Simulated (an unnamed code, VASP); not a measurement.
## Two plane-wave programs on CuO

```
Cu O
1.0
     2.08142   -2.08242    0.16296
     2.08142    2.08242    0.16296
    -0.40353    0.00000    5.13527
Cu O
2 2
Direct
  0.00000 0.50000 0.00000
  0.50000 0.00000 0.50000
  0.50008 0.49992 0.25000
  0.49992 0.50008 0.75000
```

Alike in both runs: task relaxation of cell and atoms; functional PBEsol; k mesh 14 × 14 × 8; occupations gaussian, width 0.1 eV; no spin polarisation.

|  | VASP | unnamed code |
| --- | --- | --- |
| version | VASP 6.6.1 | unnamed code |
| potentials or method | VASP PAW PBE potentials, release 64 (Cu, O) | scalar-relativistic, plane waves, PAW |
| plane-wave cutoff (eV) | 600 | 420 |
| valence electrons in the cell | 34 | 50 |

|  | VASP | unnamed code | unnamed code less VASP |
| --- | --- | --- | --- |
| gap on the k mesh at the Fermi level, each at its own relaxed structure (eV) | none | none | - |
| relaxed volume (Å³/atom) | 10.70 | 10.66 | -0.032 |
| relaxed length of the cell vector where the two differ most in proportion (Å) | 5.103 | 5.092 | -0.0110 |

VASP's potentials were made for PBE, not for PBEsol. A gap of «none» marks a metal or a gap that the smearing closes. VASP's potentials hold 34 valence electrons a cell and the unnamed code's 50, so a difference there can come from the potentials and not from the codes.

Cost of the runs:

|  | VASP | unnamed code |
| --- | --- | --- |
| wall time | not given | 205 s |
| run on | 1 core | 1 thread |
| processor | Intel Xeon 8259CL | Arm Neoverse V1 |
| launch command | `mpirun -np 1 vasp_std > vasp.out` | `dft run input.yaml --threads 1 --pin off --max-ram 2560MiB --backend cpu --events-out ev --progress --plain --runs-dir out` |

Each time is that of a single run on a shared host, so it is rough. The unnamed code's time covers its whole relaxation, of 7 steps. The unnamed code was a development build. These times show the scale of the cost.
